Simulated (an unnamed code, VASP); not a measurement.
One calculation of ZnO, two programs

File INCAR:

```
SYSTEM = ZnO
ALGO = Normal
EDIFF = 1E-6
ENCUT = 600
GGA = PS
GGA_COMPAT = .False.
ISIF = 2
ISMEAR = 0
LASPH = .True.
LCHARG = .False.
LREAL = .False.
LWAVE = .False.
NBANDS = 16
NELM = 120
PREC = Accurate
SIGMA = 0.05
```

File KPOINTS:

```
k-points
0
Gamma
  14 14 14
  0 0 0
```

Contents of POSCAR:

```
ZnO
1.0
    0.0000000000      2.2323558180      2.2323558180
    2.2323558180      0.0000000000      2.2323558180
    2.2323558180      2.2323558180      0.0000000000
Zn O
1 1
Direct
    0.0000000000      0.0000000000      0.0000000000
    0.5000000000      0.5000000000      0.5000000000
```

Input for the unnamed code:

```yaml
crystal:
  lattice:
    - [0.0, 2.232355818, 2.232355818]
    - [2.232355818, 0.0, 2.232355818]
    - [2.232355818, 2.232355818, 0.0]
  atoms:
    - { symbol: Zn, position: [0.0, 0.0, 0.0] }
    - { symbol: O, position: [0.5, 0.5, 0.5] }
basis:
  ecutwfc: 420
kpoints:
  mp_grid: { grid: [14, 14, 14] }
hamiltonian:
  xc: pbesol
scf:
  occupations: { method: gaussian, width: 0.05 }
output:
  forces: true
  stress: true
  eigenvalues: true
```

Alike in both runs: task single point; functional PBEsol; k mesh 14 × 14 × 14; occupations gaussian, width 0.05 eV; no spin polarisation.

```csv
,VASP,unnamed code
version,VASP 6.6.1,unnamed code
potentials or method,"VASP PAW PBE potentials, release 64 (Zn, O), cutoff 600 eV","scalar-relativistic, plane waves, PAW"
valence electrons in the cell,18,18
```

VASP gave:

| Item | Value |
| --- | --- |
| gap on the k mesh at the Fermi level (eV) | 0.26 |
| least direct gap on the mesh (eV) | 1.23 |
| pressure (GPa) | -18.4 |

Which values does the unnamed code return?

gap on the k mesh at the Fermi level (eV): 0.29; least direct gap on the mesh (eV): 1.25; pressure (GPa): -18.8.

VASP's potentials were made for PBE, not for PBEsol.

Cost of the runs:

- unnamed code: 3.9 s of wall time on 1 thread (processor not recorded), started by `dft run input.yaml --threads 1 --pin off --max-ram 1331MiB --backend cpu --events-out ev --progress --plain --runs-dir out`.

Each run was timed once on a host shared with other jobs, which can slow it. A run may also have computed things that aren't shown. The unnamed code was a development build. These times show the scale of the cost.
